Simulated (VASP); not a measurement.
# FeNi (P4/mmm) in VASP: single point with PBEsol+D3(BJ)

Aim: the single point of FeNi with PBEsol+D3(BJ).

Program: VASP 6.6.1. These are calculated values, not measurements. Logs are shortened: lines on timing, memory, paths and dates and some standing lists are left out, and cuts for length are marked.

## Step 1: The cell of the first run

It takes space group P4/mmm (No. 123, tetragonal). The conventional cell has a = 2.533 Å, b = 2.533 Å, c = 3.582 Å, α = 90.00°, β = 90.00°, γ = 90.00°. Within 3.3 Å of Fe (site symmetry 4/mmm) lie 8 Ni at 2.53 Å and 4 Fe at 2.53 Å. Ni (site symmetry 4/mmm) has 8 Fe at 2.53 Å and 4 Ni at 2.53 Å within 3.3 Å.

## Step 2: Single point, PBEsol+D3(BJ), collinear spin, ferromagnetic start

The input, INCAR:

```
SYSTEM = FeNi
PREC = Accurate
ENCUT = 600
EDIFF = 1E-6
ISMEAR = 1
SIGMA = 0.1
LREAL = .FALSE.
LASPH = .TRUE.
NELM = 200
ALGO = Normal
ISIF = 2
LWAVE = .FALSE.
LCHARG = .FALSE.
ISPIN = 2
MAGMOM = 2.8 1.2
LORBIT = 11
LMAXMIX = 4
GGA = PS
IVDW = 12
NBANDS = 20
GGA_COMPAT = .FALSE.
```

The input, KPOINTS:

```
Automatic mesh
0
G
  7 7 5
  0 0 0
```

The input, POSCAR:

```
FeNi
1.0
    2.5330000000      0.0000000000      0.0000000000
    0.0000000000      2.5330000000      0.0000000000
    0.0000000000      0.0000000000      3.5820000000
Fe Ni
1 1
Direct
    0.0000000000      0.0000000000      0.0000000000
    0.5000000000      0.5000000000      0.5000000000
```

Potentials or basis: VASP PAW PBE potentials, release 64 (Fe, Ni).

On the command line:

```
$ cat potpaw_PBE.64/Fe/POTCAR potpaw_PBE.64/Ni/POTCAR > POTCAR
$ mpirun -np 1 vasp_std > vasp.out
```

OUTCAR:

```text
SYSTEM = FeNi
   PREC = Accurate
   ENCUT = 600
   EDIFF = 1E-6
   ISMEAR = 1
   LREAL = .FALSE.
   LASPH = .TRUE.
   NELM = 200
   ISIF = 2
   ISPIN = 2
   LORBIT = 11
   GGA = PS
   IVDW = 12
 IVDW          = 12

 ion  position               nearest neighbor table
   1  0.000  0.000  0.000-   2 2.53   2 2.53   2 2.53   2 2.53   2 2.53   2 2.53   2 2.53   2 2.53

   2  0.500  0.500  0.500-   1 2.53   1 2.53   1 2.53   1 2.53   1 2.53   1 2.53   1 2.53   1 2.53

  LATTYP: Found a simple tetragonal cell.
 ALAT       =     2.5330000000
 C/A-ratio  =     1.4141334386

  Lattice vectors:

 A1 = (   2.5330000000,   0.0000000000,   0.0000000000)
 A2 = (   0.0000000000,   2.5330000000,   0.0000000000)
 A3 = (   0.0000000000,   0.0000000000,   3.5820000000)

Analysis of symmetry for initial positions (statically):
=====================================================================
 Subroutine PRICEL returns:
 Original cell was already a primitive cell.

 Routine SETGRP: Setting up the symmetry group for a
 simple tetragonal supercell.

 Subroutine GETGRP returns: Found 16 space group operations
 (whereof 16 operations were pure point group operations)
 out of a pool of 16 trial point group operations.

The static configuration has the point symmetry D_4h.

Analysis of symmetry for dynamics (positions and initial velocities):
=====================================================================
 Subroutine PRICEL returns:
 Original cell was already a primitive cell.

 Routine SETGRP: Setting up the symmetry group for a
 simple tetragonal supercell.

 Subroutine GETGRP returns: Found 16 space group operations
 (whereof 16 operations were pure point group operations)
 out of a pool of 16 trial point group operations.

The dynamic configuration has the point symmetry D_4h.

Analysis of structural, dynamic, and magnetic symmetry:
=====================================================================
 Subroutine PRICEL returns:
 Original cell was already a primitive cell.

 Routine SETGRP: Setting up the symmetry group for a
 simple tetragonal supercell.

 Subroutine GETGRP returns: Found 16 space group operations
 (whereof 16 operations were pure point group operations)
 out of a pool of 16 trial point group operations.

The overall configuration has the point symmetry D_4h.

 Subroutine INISYM returns: Found 16 space group operations
 (whereof 16 operations are pure point group operations),
 and found     1 'primitive' translations

----------------------------------------------------------------------------------------

                                     Primitive cell

  volume of cell :      22.9824

  direct lattice vectors                    reciprocal lattice vectors
     2.533000000  0.000000000  0.000000000     0.394788788  0.000000000  0.000000000
     0.000000000  2.533000000  0.000000000     0.000000000  0.394788788  0.000000000
     0.000000000  0.000000000  3.582000000     0.000000000  0.000000000  0.279173646

  length of vectors
     2.533000000  2.533000000  3.582000000     0.394788788  0.394788788  0.279173646

  position of ions in fractional coordinates (direct lattice)
     0.000000000  0.000000000  0.000000000
     0.500000000  0.500000000  0.500000000

  ion indices of the primitive-cell ions
   primitive index   ion index
                 1           1
                 2           2

----------------------------------------------------------------------------------------

 KPOINTS: Automatic mesh

Automatic generation of k-mesh.
 Grid dimensions read from file:
 generate k-points for:    7    7    5

 Generating k-lattice:

  Cartesian coordinates                     Fractional coordinates (reciprocal lattice)
     0.056398398  0.000000000  0.000000000     0.142857143  0.000000000  0.000000000
     0.000000000  0.056398398  0.000000000     0.000000000  0.142857143  0.000000000
     0.000000000  0.000000000  0.055834729     0.000000000  0.000000000  0.200000000

  Length of vectors
     0.056398398  0.056398398  0.055834729

  Shift w.r.t. Gamma in fractional coordinates (k-lattice)
     0.000000000  0.000000000  0.000000000

 Subroutine IBZKPT returns following result:
 ===========================================

 Found     30 irreducible k-points:

 Following reciprocal coordinates:
            Coordinates               Weight
  0.000000  0.000000  0.000000      1.000000
  0.142857  0.000000  0.000000      4.000000
  0.285714  0.000000  0.000000      4.000000
  0.428571  0.000000  0.000000      4.000000
  0.142857  0.142857  0.000000      4.000000
  0.285714  0.142857  0.000000      8.000000
[... 16 lines left out ...]
  0.285714  0.000000  0.400000      8.000000
  0.428571  0.000000  0.400000      8.000000
 [... further k-points ...]
   k-points           NKPTS =     30   k-points in BZ     NKDIM =     30   number of bands    NBANDS=     20
   number of dos      NEDOS =    301   number of ions     NIONS =      2
   total plane-waves  NPLWV =  12000
   dimension x,y,z NGX =    20 NGY =   20 NGZ =   30
   dimension x,y,z NGXF=    40 NGYF=   40 NGZF=   60
   ions per type =               1   1
   NGX,Y,Z   is equivalent  to a cutoff of  13.13, 13.13, 13.92 a.u.
   NGXF,Y,Z  is equivalent  to a cutoff of  26.25, 26.25, 27.85 a.u.
 SYSTEM =  FeNi
   PREC   = accura    normal or accurate (medium, high low for compatibility)
   ISTART =      0    job   : 0-new  1-cont  2-samecut
   ICHARG =      2    charge: 1-file 2-atom 10-const
   ISPIN  =      2    spin polarized calculation?
   LNONCOLLINEAR =      F non collinear calculations
   LSORBIT =      F    spin-orbit coupling
   LASPH  =      T    aspherical Exc in radial PAW
   ENCUT  =  600.0 eV  44.10 Ry    6.64 a.u.   5.06  5.06  7.15*2*pi/ulx,y,z
   NELM   =    200;   NELMIN=  2; NELMDL= -5     # of ELM steps
   EDIFF  = 0.1E-05   stopping-criterion for ELM
   LREAL  =      F    real-space projection
   EDIFFG = 0.1E-04   stopping-criterion for IOM
   NSW    =      0    number of steps for IOM
   IBRION =     -1    ionic relax: 0-MD 1-quasi-New 2-CG
   NFREE  =      0    steps in history (QN), initial steepest desc. (CG)
   ISIF   =      2    stress and relaxation
   ISYM   =      2    0-nonsym 1-usesym 2-fastsym
   POTIM  = 0.5000    time-step for ionic-motion
   TEBEG  =    0.0;   TEEND  =   0.0 temperature during run
   PSTRESS=    0.0 pullay stress
   NELECT =      18.0000    total number of electrons
   NUPDOWN=      -1.0000    fix difference up-down
   EMIN   =  10.00;   EMAX   =-10.00  energy-range for DOS
   EFERMI =   0.00;   METHOD = LEGACY
   ISMEAR =     1;   SIGMA  =   0.10  broadening in eV -4-tet -1-fermi 0-gaus
   EFERMI_NEDOS =   21; number of points for ismear=-14 and -15
   IALGO  =     38    algorithm
   IMIX   =      4    mixing-type and parameters
     AMIX     =   0.40;   BMIX     =  1.00
     AMIX_MAG =   1.60;   BMIX_MAG =  1.00
  volume/ion in A,a.u.               =      11.49        77.55
  Fermi-wavevector in a.u.,A,eV,Ry     =   1.509039  2.851669 30.983152  2.277197
  Thomas-Fermi vector in A             =   2.619414
   LORBIT       =     11    0 simple, 1 ext, 2 COOP (PROOUT), +10 PAW based schemes
   GGA     = PS    functional components
   LHFCALC =     F    Hartree Fock is set to
   AEXX    =    0.0000 exact exchange contribution
   IVDW    =    12    specifies the selected vdW correction
   LEPSILON=     F    determine dielectric tensor
   LRPA    =     F    only Hartree local field effects (RPA)
 spin polarized calculation
 Methfessel and Paxton  Order N= 1 SIGMA  =   0.10
  energy-cutoff  :      600.00
  volume of cell :       22.98
 maximum number of plane-waves:       778
   NGX = 11   NGY = 11   NGZ = 15

 number of electron      18.0000003 magnetization       3.1682941

 Free energy of the ion-electron system (eV)
  ---------------------------------------------------
  ext. energy  EPLUGINS =         0.00000000
  ---------------------------------------------------
  free energy    TOTEN  =       -15.08668902 eV

  energy without entropy =      -15.08763784  energy(sigma->0) =      -15.08700530

 E-fermi :   7.1100     XC(G=0): -13.1569

 val. band max:        7.0594127936   @ k =   0.2857   0.1429   0.2000
 cond. band min:       7.1227604966   @ k =   0.4286   0.1429   0.0000
 fundamental gap:      0.0633477031
 Fermi energy:         7.1100098267

 spin component 1

 k-point     1 :       0.0000    0.0000    0.0000
  band No.  band energies     occupation
      1      -1.5803      1.00000
      2       2.2228      1.00000
      3       2.8942      1.00000
      4       4.6629      1.00000
      5       4.6629      1.00000
      6       4.7321      1.00000
[... 12 lines left out ...]
     19      33.6520      0.00000
     20      33.7056      0.00000
[... 507 lines left out ...]
 k-point    24 :       0.4286    0.0000    0.4000
  band No.  band energies     occupation
      1       2.0891      1.00000
      2       2.5047      1.00000
      3       4.3937      1.00000
      4       4.6041      1.00000
      5       4.6322      1.00000
      6       4.7767      1.00000
[... 12 lines left out ...]
     19      30.8316      0.00000
     20      31.4483      0.00000

 [... further k-points ...]

 spin component 2

 k-point     1 :       0.0000    0.0000    0.0000
  band No.  band energies     occupation
      1      -1.4627      1.00000
      2       3.3036      1.00000
      3       3.9800      1.00000
      4       5.8545      1.00000
      5       5.8545      1.00000
      6       6.2893      1.00000
[... 12 lines left out ...]
     19      33.9278      0.00000
     20      33.9305      0.00000
[... 507 lines left out ...]
 k-point    24 :       0.4286    0.0000    0.4000
  band No.  band energies     occupation
      1       2.8995      1.00000
      2       3.3009      1.00000
      3       5.4680      1.00000
      4       5.7617      1.00000
      5       5.9822      1.00000
      6       6.1468      1.00000
[... 12 lines left out ...]
     19      31.2609      0.00000
     20      31.9836      0.00000

 [... further k-points ...]

------------------------ aborting loop because EDIFF is reached ----------------------------------------

 Edisp (eV)   -0.72052

 E8    (eV) :    -0.4774

  FORCE on cell =-STRESS in cart. coord.  units (eV):
  Direction    XX          YY          ZZ          XY          YZ          ZX
  --------------------------------------------------------------------------------------
  -------------------------------------------------------------------------------------
  Total      -2.59509    -2.59509    -2.35846    -0.00000     0.00000    -0.00000
  in kB    -180.91179  -180.91179  -164.41595    -0.00000     0.00000    -0.00000
  external pressure =     -175.41 kB  Pullay stress =        0.00 kB

 VOLUME and BASIS-vectors are now :
 -----------------------------------------------------------------------------
  energy-cutoff  :      600.00
  volume of cell :       22.98
      direct lattice vectors                 reciprocal lattice vectors
     2.533000000  0.000000000  0.000000000     0.394788788  0.000000000  0.000000000
     0.000000000  2.533000000  0.000000000     0.000000000  0.394788788  0.000000000
     0.000000000  0.000000000  3.582000000     0.000000000  0.000000000  0.279173646

 POSITION                                       TOTAL-FORCE (eV/Angst)
 -----------------------------------------------------------------------------------
      0.00000      0.00000      0.00000         0.000000      0.000000      0.000000
      1.26650      1.26650      1.79100         0.000000      0.000000      0.000000
 -----------------------------------------------------------------------------------
    total drift:                               -0.000000      0.000000      0.000000

  FREE ENERGIE OF THE ION-ELECTRON SYSTEM (eV)
  ---------------------------------------------------
  free  energy   TOTEN  =       -15.8072049151 eV

  energy  without entropy=      -15.8081537356  energy(sigma->0) =      -15.80752119

 total charge

# of ion       s       p       d       tot
------------------------------------------
    1        0.466   0.487   6.181   7.134
    2        0.508   0.514   8.304   9.326
--------------------------------------------------
tot          0.974   1.001  14.485  16.460

 magnetization (x)

# of ion       s       p       d       tot
------------------------------------------
    1       -0.003  -0.025   2.614   2.586
    2       -0.030  -0.064   0.686   0.592
--------------------------------------------------
tot         -0.033  -0.089   3.300   3.178
```

Wall time 28 s (1 thread of Intel Xeon 8481C, shared host); peak memory 0.17 GiB.

What came out:

```yaml
Free_energy: -15.8072 eV
Pressure: -17.5 GPa
Net_moment: 3.17 μB per cell
Site_moments: Fe +2.59; Ni +0.59 μB
Valence_electrons_inside_the_program's_atomic_spheres: Fe 7.13; Ni 9.33
Dispersion_energy_per_atom: -0.360 eV
```

Caveat: three body term missing; the cell stands under tension; the PAW data sets were made with another functional, which shifts forces and pressure a little.
